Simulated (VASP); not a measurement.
Set up this calculation in VASP 6.6.1, as the native input.

```
Task                   : single point
Functional             : PBE
Potentials or basis    : VASP PAW PBE potentials, release 64 (C, O)
Cutoff                 : 520 eV
k mesh                 : 1 × 1 × 1, shifted
Occupations            : gaussian, width 0.01 eV
Spin                   : no spin polarisation
Dipole correction      : no
Further INCAR settings : LREAL = Auto; ALGO = Normal; EDIFF = 1e-06; NBANDS = 84
```

The structure of C30O (a cell with a defect) lies in POSCAR:

```
C30O
1.0
   -3.5716218700      3.5716218700      3.5716218700
    3.5716218700     -3.5716218700      3.5716218700
    3.5716218700      3.5716218700     -3.5716218700
C O
30 1
Direct
    0.0009913914     -0.0002923624      0.0016108612
    0.0006106057      0.2516957562      0.7501704159
   -0.0033330030      0.4987385565      0.4940576011
    0.0008172372      0.7454618655      0.2493987028
    0.2493241272      0.0000445776      0.7490631384
    0.2483414546      0.2514888544      0.4958385289
    0.2480922679      0.7435828934     -0.0020931407
    0.5037829585      0.0102243845      0.5040271082
    0.4929438849      0.2474791646      0.2491247602
    0.4947738724      0.4990405240      0.0019190599
    0.5029386781      0.7542904557      0.7607351923
    0.7493674324     -0.0013193775      0.2503473423
    0.7490092304      0.2512461718      0.0020549772
    0.7480553828      0.4999894789      0.7504693495
    0.7595416158      0.7536935400      0.5047500977
    0.0011064331      0.0012302737      0.7517720947
   -0.0029574923      0.2485130870      0.4961187475
   -0.0209321840      0.4963570621      0.2478120884
   -0.0021238561      0.7456773928     -0.0018614819
    0.2496418930     -0.0015790054      0.4998907502
    0.2465899276      0.2297090062      0.2467559920
    0.2458137813      0.4973848257     -0.0198497748
    0.2484731469      0.7505287907      0.7427622821
    0.4998627889     -0.0075851108      0.2494581310
    0.4950780997      0.2477051370     -0.0011280647
    0.4989086611      0.5003303728      0.7487969012
    0.7505055462      0.0013001488      0.0021012607
    0.7507230353      0.2517521504      0.7516244181
    0.7418466305      0.4990972030      0.5009869980
    0.7478550517      0.7495424725      0.2506845744
    0.5194634475      0.7699943957      0.5202134765
```

One way to write it, as run:

INCAR

```
SYSTEM = C30O
PREC     = Accurate       ! precision mode
ENCUT    = 520            ! plane-wave cutoff, eV
EDIFF    = 1E-6           ! SCF threshold, eV
ISMEAR   = 0              ! smearing method
SIGMA    = 0.01           ! smearing width, eV
LREAL    = Auto         
LASPH    = .TRUE.         ! aspherical terms in the spheres
NELM     = 120            ! most SCF steps
ALGO     = Normal         ! electronic algorithm
ISIF     = 2              ! what is computed and relaxed
LWAVE    = .FALSE.        ! write WAVECAR
LCHARG   = .FALSE.        ! write CHGCAR
GGA      = PE             ! functional
NBANDS   = 84             ! bands
GGA_COMPAT= .FALSE.
```

KPOINTS

```
Automatic mesh
0
Gamma
  1 1 1
  0.25 0.25 0.25
```

Potentials or basis: VASP PAW PBE potentials, release 64 (C, O).

Command:

```sh
$ cat potpaw_PBE.64/C/POTCAR potpaw_PBE.64/O/POTCAR > POTCAR
$ mpirun -np 1 vasp_std > vasp.out
```

Results of the run:

- Pressure: 2.8 GPa
- Largest force: 0.046 eV/Å

Caveat: the k points lie up to 1.24 Å⁻¹ apart, too coarse for converged energies, forces and pressures.

Run time: 2.6 min on 1 thread of Intel Xeon 8259CL, on a shared host, peak memory 0.3 GiB.
